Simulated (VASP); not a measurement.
A run of VASP 6.6.1 is set up as follows.

The input INCAR:

```
SYSTEM = AlNi
ALGO = Normal ; EDIFF = 1E-6
ENCUT = 600 ; GGA = PE
GGA_COMPAT = .False. ; ISIF = 2
ISMEAR = 0 ; LASPH = .True.
LCHARG = .False. ; LREAL = .False.
LWAVE = .False. ; NBANDS = 21
NELM = 120 ; PREC = Accurate
SIGMA = 0.15
```

Contents of KPOINTS:

```
k-points
0
Gamma
  18 18 18
  0 0 0
```

Contents of POSCAR:

```
AlNi
1.0
   -2.8930835280      0.0000000000     -2.8930835280
    0.0000000000     -2.8930835280     -2.8930835280
   -2.8930835280     -2.8930835280      0.0000000000
Al Ni
2 2
Direct
    0.0000000000      0.0000000000      0.0000000000
    0.5000000000      0.5000000000      0.5000000000
    0.2292608822      0.2292608822      0.2707391178
    0.7707391178      0.7707391178      0.7292608822
```

Potentials or basis: VASP PAW PBE potentials, release 64 (Al, Ni).

The run is started by

```bash
$ cat potpaw_PBE.64/Al/POTCAR potpaw_PBE.64/Ni/POTCAR > POTCAR
$ mpirun -np 1 vasp_std > vasp.out
```

Q: Estimate the largest force.

A: 0.776 eV/Å.

Q: What does it give for the pressure?

A: 1.4 GPa.

Q: What does it give for the band gap on the k mesh?

A: Zero (bands 13 and 14 overlap by 2.77 eV).

Stress tensor (GPa, compression positive):
```
0.84 0.00 0.00
0.00 0.84 0.00
0.00 0.00 2.40
```

Caveat: the cell differs from its parent crystal (atoms displaced along a vibrational mode). Spin polarisation is off, so any magnetic state and its effect on volume and gap are missing.

The PBE single point behind this (4 atoms in its input) needed 11 min of wall time on one MPI rank of virtual AMD Turin. The host was shared, so the time is rough.
